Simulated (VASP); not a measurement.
# Ni (Im-3m) in VASP: single point with PBEsol

Aim: the single point of Ni with PBEsol.

Everything below comes from runs of VASP 6.6.1. Logs are shortened: lines on timing, memory, paths and dates and some standing lists are left out, and cuts for length are marked.

### Step 1. The cell of the first run

Symmetry: Im-3m, No. 229, cubic system. The conventional cell has a = 2.989 Å, b = 2.989 Å, c = 2.989 Å, α = 90.00°, β = 90.00°, γ = 90.00°. Ni (site symmetry m-3m) has 14 Ni at 2.59 to 2.99 Å within 3.4 Å.

This isn't the form of Ni at room conditions, which is fcc.

### Step 2. Single point, PBEsol, collinear spin, ferromagnetic start (strain +0.080 along x and y, +0.080 along z)

Input file INCAR:

```
PREC = Accurate
ENCUT = 520
EDIFF = 1E-7
ISMEAR = 0
SIGMA = 0.15
LREAL = False
LASPH = True
NELM = 150
ALGO = Normal
ISIF = 2
LWAVE = False
LCHARG = True
ISPIN = 2
MAGMOM = 0.5
LORBIT = 11
LMAXMIX = 4
GGA = PS
LELF = True
LVHAR = True
NBANDS = 15
```

Input file KPOINTS:

```
regular mesh
0
Gamma
  24 24 24
```

Input file POSCAR:

```
Ni
1.0
   -1.4944127076      1.4944127076      1.4944127076
    1.4944127076     -1.4944127076      1.4944127076
    1.4944127076      1.4944127076     -1.4944127076
Ni
1
Direct
    0.0000000000      0.0000000000      0.0000000000
```

Potentials or basis: VASP PAW PBE potentials, release 64 (Ni).

Launch:

```console
cat potpaw_PBE.64/Ni/POTCAR > POTCAR
mpirun -np 1 vasp_std > vasp.out
```

OUTCAR:

```text
PREC = Accurate
   ENCUT = 520
   EDIFF = 1E-7
   ISMEAR = 0
   LREAL = False
   LASPH = True
   NELM = 150
   ISIF = 2
   ISPIN = 2
   LORBIT = 11
   GGA = PS

 ion  position               nearest neighbor table
   1  0.000  0.000  0.000-

  LATTYP: Found a body centered cubic cell.
 ALAT       =     2.9888254152

  Lattice vectors:

 A1 = (  -1.4944127076,   1.4944127076,   1.4944127076)
 A2 = (   1.4944127076,  -1.4944127076,   1.4944127076)
 A3 = (   1.4944127076,   1.4944127076,  -1.4944127076)

Analysis of symmetry for initial positions (statically):
=====================================================================
 Subroutine PRICEL returns:
 Original cell was already a primitive cell.

 Routine SETGRP: Setting up the symmetry group for a
 body centered cubic supercell.

 Subroutine GETGRP returns: Found 48 space group operations
 (whereof 48 operations were pure point group operations)
 out of a pool of 48 trial point group operations.

The static configuration has the point symmetry O_h .

Analysis of symmetry for dynamics (positions and initial velocities):
=====================================================================
 Subroutine PRICEL returns:
 Original cell was already a primitive cell.

 Routine SETGRP: Setting up the symmetry group for a
 body centered cubic supercell.

 Subroutine GETGRP returns: Found 48 space group operations
 (whereof 48 operations were pure point group operations)
 out of a pool of 48 trial point group operations.

The dynamic configuration has the point symmetry O_h .

Analysis of structural, dynamic, and magnetic symmetry:
=====================================================================
 Subroutine PRICEL returns:
 Original cell was already a primitive cell.

 Routine SETGRP: Setting up the symmetry group for a
 body centered cubic supercell.

 Subroutine GETGRP returns: Found 48 space group operations
 (whereof 48 operations were pure point group operations)
 out of a pool of 48 trial point group operations.

The overall configuration has the point symmetry O_h .

 Subroutine INISYM returns: Found 48 space group operations
 (whereof 48 operations are pure point group operations),
 and found     1 'primitive' translations

----------------------------------------------------------------------------------------

                                     Primitive cell

  volume of cell :      13.3497

  direct lattice vectors                    reciprocal lattice vectors
    -1.494412708  1.494412708  1.494412708     0.000000000  0.334579596  0.334579596
     1.494412708 -1.494412708  1.494412708     0.334579596  0.000000000  0.334579596
     1.494412708  1.494412708 -1.494412708     0.334579596  0.334579596  0.000000000

  length of vectors
     2.588398737  2.588398737  2.588398737     0.473167002  0.473167002  0.473167002

  position of ions in fractional coordinates (direct lattice)
     0.000000000  0.000000000  0.000000000

  ion indices of the primitive-cell ions
   primitive index   ion index
                 1           1

----------------------------------------------------------------------------------------

 KPOINTS: regular mesh

Automatic generation of k-mesh.
 Grid dimensions read from file:
 generate k-points for:   24   24   24

 Generating k-lattice:

  Cartesian coordinates                     Fractional coordinates (reciprocal lattice)
     0.000000000  0.013940817  0.013940817     0.041666667  0.000000000  0.000000000
     0.013940817  0.000000000  0.013940817     0.000000000  0.041666667  0.000000000
     0.013940817  0.013940817  0.000000000     0.000000000  0.000000000  0.041666667

  Length of vectors
     0.019715292  0.019715292  0.019715292

  Shift w.r.t. Gamma in fractional coordinates (k-lattice)
     0.000000000  0.000000000  0.000000000

 Subroutine IBZKPT returns following result:
 ===========================================

 Found    413 irreducible k-points:

 Following reciprocal coordinates:
            Coordinates               Weight
  0.000000  0.000000  0.000000      1.000000
  0.041667  0.000000  0.000000     12.000000
  0.083333  0.000000  0.000000     12.000000
  0.125000  0.000000  0.000000     12.000000
  0.166667  0.000000  0.000000     12.000000
  0.208333  0.000000  0.000000     12.000000
[... 16 lines left out ...]
  0.416667  0.041667  0.000000     48.000000
  0.458333  0.041667  0.000000     48.000000
 [... further k-points ...]
   k-points           NKPTS =    413   k-points in BZ     NKDIM =    413   number of bands    NBANDS=     15
   number of dos      NEDOS =    301   number of ions     NIONS =      1
   total plane-waves  NPLWV =   8000
   dimension x,y,z NGX =    20 NGY =   20 NGZ =   20
   dimension x,y,z NGXF=    40 NGYF=   40 NGZF=   40
   ions per type =               1
   NGX,Y,Z   is equivalent  to a cutoff of  12.85, 12.85, 12.85 a.u.
   NGXF,Y,Z  is equivalent  to a cutoff of  25.69, 25.69, 25.69 a.u.
 SYSTEM =  unknown system
   PREC   = accura    normal or accurate (medium, high low for compatibility)
   ISTART =      0    job   : 0-new  1-cont  2-samecut
   ICHARG =      2    charge: 1-file 2-atom 10-const
   ISPIN  =      2    spin polarized calculation?
   LNONCOLLINEAR =      F non collinear calculations
   LSORBIT =      F    spin-orbit coupling
   LASPH  =      T    aspherical Exc in radial PAW
   ENCUT  =  520.0 eV  38.22 Ry    6.18 a.u.   4.81  4.81  4.81*2*pi/ulx,y,z
   NELM   =    150;   NELMIN=  2; NELMDL= -5     # of ELM steps
   EDIFF  = 0.1E-06   stopping-criterion for ELM
   LREAL  =      F    real-space projection
   EDIFFG = 0.1E-05   stopping-criterion for IOM
   NSW    =      0    number of steps for IOM
   IBRION =     -1    ionic relax: 0-MD 1-quasi-New 2-CG
   NFREE  =      0    steps in history (QN), initial steepest desc. (CG)
   ISIF   =      2    stress and relaxation
   ISYM   =      2    0-nonsym 1-usesym 2-fastsym
   POTIM  = 0.5000    time-step for ionic-motion
   TEBEG  =    0.0;   TEEND  =   0.0 temperature during run
   PSTRESS=    0.0 pullay stress
   NELECT =      10.0000    total number of electrons
   NUPDOWN=      -1.0000    fix difference up-down
   EMIN   =  10.00;   EMAX   =-10.00  energy-range for DOS
   EFERMI =   0.00;   METHOD = LEGACY
   ISMEAR =     0;   SIGMA  =   0.15  broadening in eV -4-tet -1-fermi 0-gaus
   EFERMI_NEDOS =   21; number of points for ismear=-14 and -15
   IALGO  =     38    algorithm
   IMIX   =      4    mixing-type and parameters
     AMIX     =   0.40;   BMIX     =  1.00
     AMIX_MAG =   1.60;   BMIX_MAG =  1.00
  volume/ion in A,a.u.               =      13.35        90.09
  Fermi-wavevector in a.u.,A,eV,Ry     =   1.486795  2.809634 30.076466  2.210558
  Thomas-Fermi vector in A             =   2.600036
   LORBIT       =     11    0 simple, 1 ext, 2 COOP (PROOUT), +10 PAW based schemes
   GGA     = PS    functional components
   LHFCALC =     F    Hartree Fock is set to
   AEXX    =    0.0000 exact exchange contribution
   IVDW    =     0    specifies the selected vdW correction
   LEPSILON=     F    determine dielectric tensor
   LRPA    =     F    only Hartree local field effects (RPA)
 spin polarized calculation
 Gauss-broadening in eV      SIGMA  =   0.15
  energy-cutoff  :      520.00
  volume of cell :       13.35
 maximum number of plane-waves:       372
   NGX =  9   NGY =  9   NGZ =  9

 number of electron      10.0000000 magnetization       0.6395928

 Free energy of the ion-electron system (eV)
  ---------------------------------------------------
  ext. energy  EPLUGINS =         0.00000000
  ---------------------------------------------------
  free energy    TOTEN  =        -5.70625199 eV

  energy without entropy =       -5.68049614  energy(sigma->0) =       -5.69337407

 E-fermi :   6.5359     XC(G=0): -12.2603

 val. band max:        6.5337043827   @ k =  -0.4583   0.4583   0.3750
 cond. band min:       6.5359660748   @ k =  -0.3333   0.3333   0.1250
 fundamental gap:      0.0022616921
 Fermi energy:         6.5358983769

 spin component 1

 k-point     1 :       0.0000    0.0000    0.0000
  band No.  band energies     occupation
      1      -1.1197      1.00000
      2       4.6023      1.00000
      3       4.6023      1.00000
      4       4.6023      1.00000
      5       5.6657      1.00000
      6       5.6657      1.00000
      7      30.8103      0.00000
      8      30.8103      0.00000
      9      30.8103      0.00000
     10      33.6731      0.00000
     11      33.6731      0.00000
     12      33.6731      0.00000
     13      34.4658      0.00000
     14      34.4658      0.00000
     15      35.3441      0.00000

 k-point     2 :       0.0417    0.0000    0.0000
  band No.  band energies     occupation
      1      -1.0577      1.00000
      2       4.5906      1.00000
      3       4.6021      1.00000
      4       4.6266      1.00000
      5       5.6537      1.00000
      6       5.6666      1.00000
      7      30.0699      0.00000
      8      30.6458      0.00000
      9      30.6478      0.00000
     10      32.8203      0.00000
     11      32.8313      0.00000
     12      32.9800      0.00000
     13      34.8759      0.00000
     14      35.4947      0.00000
     15      35.6276      0.00000
[... 365 lines left out ...]
      3       5.5601      1.00000
      4       5.6762      1.00000
      5       5.9838      1.00000
      6       6.6747      0.09530
      7      12.5399      0.00000
      8      23.1880      0.00000
      9      23.8570      0.00000
     10      27.9478      0.00000
     11      30.4305      0.00000
     12      38.1539      0.00000
     13      40.3194      0.00000
     14      44.3122      0.00000
     15      47.7367      0.00000

 k-point    24 :       0.4583    0.0417    0.0000
  band No.  band energies     occupation
      1       2.8633      1.00000
      2       3.9471      1.00000
      3       5.5864      1.00000
      4       5.7045      1.00000
      5       6.1027      0.99998
      6       7.1581      0.00000
      7      11.6672      0.00000
      8      23.0291      0.00000
      9      23.6902      0.00000
     10      27.8855      0.00000
     11      30.4093      0.00000
     12      38.4875      0.00000
     13      41.1951      0.00000
     14      43.1011      0.00000
     15      47.4298      0.00000

 [... further k-points ...]

 spin component 2

 k-point     1 :       0.0000    0.0000    0.0000
  band No.  band energies     occupation
      1      -1.1345      1.00000
      2       5.3319      1.00000
      3       5.3319      1.00000
      4       5.3319      1.00000
      5       6.2775      0.99257
      6       6.2775      0.99257
      7      30.6947      0.00000
      8      30.6947      0.00000
      9      30.6947      0.00000
     10      33.8593      0.00000
     11      33.8593      0.00000
     12      33.8594      0.00000
     13      34.4041      0.00000
     14      34.4041      0.00000
     15      35.4829      0.00000

 k-point     2 :       0.0417    0.0000    0.0000
  band No.  band energies     occupation
      1      -1.0724      1.00000
      2       5.3191      1.00000
      3       5.3310      1.00000
      4       5.3573      1.00000
      5       6.2647      0.99472
      6       6.2785      0.99238
      7      29.9894      0.00000
      8      30.5377      0.00000
      9      30.5494      0.00000
     10      32.9695      0.00000
     11      33.0061      0.00000
     12      33.0727      0.00000
     13      34.8451      0.00000
     14      35.5194      0.00000
     15      35.7504      0.00000
[... 365 lines left out ...]
      3       6.0776      0.99999
      4       6.2784      0.99240
      5       6.5399      0.48494
      6       7.1764      0.00000
      7      12.8268      0.00000
      8      23.2250      0.00000
      9      23.8872      0.00000
     10      28.0400      0.00000
     11      30.5203      0.00000
     12      38.1326      0.00000
     13      40.3545      0.00000
     14      44.3539      0.00000
     15      47.9247      0.00000

 k-point    24 :       0.4583    0.0417    0.0000
  band No.  band energies     occupation
      1       3.2777      1.00000
      2       4.6188      1.00000
      3       6.2280      0.99815
      4       6.2785      0.99238
      5       6.7172      0.04371
      6       7.4072      0.00000
      7      12.0187      0.00000
      8      23.0680      0.00000
      9      23.7132      0.00000
     10      27.9813      0.00000
     11      30.5014      0.00000
     12      38.4414      0.00000
     13      41.2906      0.00000
     14      43.0916      0.00000
     15      47.6426      0.00000

 [... further k-points ...]
[... 5 lines left out ...]
  --------------------------------------------------------------------------------------
  -------------------------------------------------------------------------------------
  Total       -2.4438519     -2.4438519     -2.4438519      0.0000000      0.0000000     -0.0000000
  in kB     -293.3011912   -293.3011912   -293.3011912      0.0000000      0.0000000     -0.0000000
  external PRESSURE =    -293.3011912 kB  Pullay stress =       0.0000000 kB

 VOLUME and BASIS-vectors are now :
 -----------------------------------------------------------------------------
  energy-cutoff  :      520.00
  volume of cell :       13.35
      direct lattice vectors                 reciprocal lattice vectors
    -1.494412708  1.494412708  1.494412708     0.000000000  0.334579596  0.334579596
     1.494412708 -1.494412708  1.494412708     0.334579596  0.000000000  0.334579596
     1.494412708  1.494412708 -1.494412708     0.334579596  0.334579596  0.000000000

 POSITION                                       TOTAL-FORCE (eV/Angst)
 -----------------------------------------------------------------------------------
      0.00000      0.00000      0.00000        -0.000000     -0.000000     -0.000000
 -----------------------------------------------------------------------------------
    total drift:                                0.000000     -0.000000      0.000000

  FREE ENERGIE OF THE ION-ELECTRON SYSTEM (eV)
  ---------------------------------------------------
  free  energy   TOTEN  =        -5.7062519881 eV

  energy  without entropy=       -5.6804961442  energy(sigma->0) =       -5.69337407

 total charge

# of ion       s       p       d       tot
------------------------------------------
    1        0.421   0.341   8.261   9.023

 magnetization (x)

# of ion       s       p       d       tot
------------------------------------------
    1       -0.004  -0.017   0.683   0.662
```

Run time: 71 s. Hardware: 1 thread of Intel Xeon 6975P-C (Granite Rapids), shared host; peak memory 0.23 GiB.

What came out:

```yaml
Free_energy: -5.7063 eV
Pressure: -29.3 GPa
Net_moment: 0.64 μB per cell
Site_moments: Ni +0.66 μB
Valence_electrons_inside_the_program's_atomic_spheres: Ni 9.02
```

Caveat: the cell differs from its parent crystal (strain +0.080 along x and y, +0.080 along z); the cell stands under tension; the PAW data sets were made with another functional, which shifts forces and pressure a little.
